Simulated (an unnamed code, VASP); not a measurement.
Two plane-wave programs on ReP

File POSCAR:

```
ReP
1.0
    0.0000000000      2.4780369187      2.4780369187
    2.4780369187      0.0000000000      2.4780369187
    2.4780369187      2.4780369187      0.0000000000
Re P
1 1
Direct
    0.5000000000      0.5000000000      0.5000000000
    0.0000000000      0.0000000000      0.0000000000
```

File INCAR.step1:

```
SYSTEM = ReP
PREC = Accurate ; ENCUT = 520
ISMEAR = 0 ; SIGMA = 0.05
LREAL = .FALSE. ; LASPH = .TRUE.
NELM = 60 ; NBANDS = 13
GGA = PE ; ALGO = Normal
EDIFF = 1E-4 ; LWAVE = .TRUE.
LCHARG = .FALSE.
```

The input INCAR.step2:

```
SYSTEM = ReP
PREC = Accurate ; ENCUT = 520
EDIFF = 1E-7 ; ISMEAR = 0
SIGMA = 0.05 ; LREAL = .FALSE.
LASPH = .TRUE. ; NELM = 60
ALGO = Normal ; ISIF = 2
LWAVE = .FALSE. ; LCHARG = .FALSE.
METAGGA = R2SCAN ; LMIXTAU = .TRUE.
NBANDS = 13 ; ISTART = 1
```

Contents of KPOINTS:

```
regular mesh
0
G
  12 12 12
  0 0 0
```

Input for the unnamed code:

```yaml
crystal:
  lattice:
    - [0.0, 2.4780369187, 2.4780369187]
    - [2.4780369187, 0.0, 2.4780369187]
    - [2.4780369187, 2.4780369187, 0.0]
  atoms:
    - { symbol: Re, position: [0.5, 0.5, 0.5] }
    - { symbol: P, position: [0.0, 0.0, 0.0] }
basis:
  ecutwfc: 500
  ecutrho_ratio: 4
kpoints:
  mp_grid: { grid: [12, 12, 12] }
hamiltonian:
  xc: r2scan
scf:
  occupations: { method: gaussian, width: 0.05 }
output:
  forces: true
  stress: true
  eigenvalues: true
  write_density: true
  write_potential: true
  elf: true
  volumetric_format: npy
```

Alike in both runs: task single point; functional r2SCAN; k mesh 12 × 12 × 12; occupations gaussian, width 0.05 eV; no spin polarisation.

|  | VASP | unnamed code |
| --- | --- | --- |
| version | VASP 6.6.1 | unnamed code |
| potentials or method | VASP PAW PBE potentials, release 64 (Re, P) | scalar-relativistic, plane waves, PAW |
| plane-wave cutoff (eV) | 520 | 500 |
| valence electrons in the cell | 12 | 20 |

|  | VASP | unnamed code | unnamed code less VASP |
| --- | --- | --- | --- |
| gap on the k mesh at the Fermi level (eV) | none | none | - |
| pressure (GPa) | -7.4 | -8.2 | -0.79 |

VASP's potentials were made for PBE, not for r2SCAN. A gap of «none» marks a metal or a gap that the smearing closes. VASP's potentials hold 12 valence electrons a cell and the unnamed code's 20, so a difference there can come from the potentials and not from the codes.

Neither program's run includes spin-orbit coupling.

Run times:

|  | unnamed code | VASP |
| --- | --- | --- |
| wall time | 3.3 s | not given |
| run on | 2 threads | 1 core |
| processor | Arm Neoverse V1 | Intel Xeon 6975P-C (Granite Rapids) |
| launch command | `dft run input.yaml --threads 2 --pin off --max-ram 2662MiB --backend cpu --events-out ev --progress --plain --runs-dir out` | `mpirun -np 1 vasp_std > vasp.out` |

Each time is that of a single run on a host shared with other jobs, which can slow it. A run may also have computed things that aren't shown. The unnamed code was a development build.
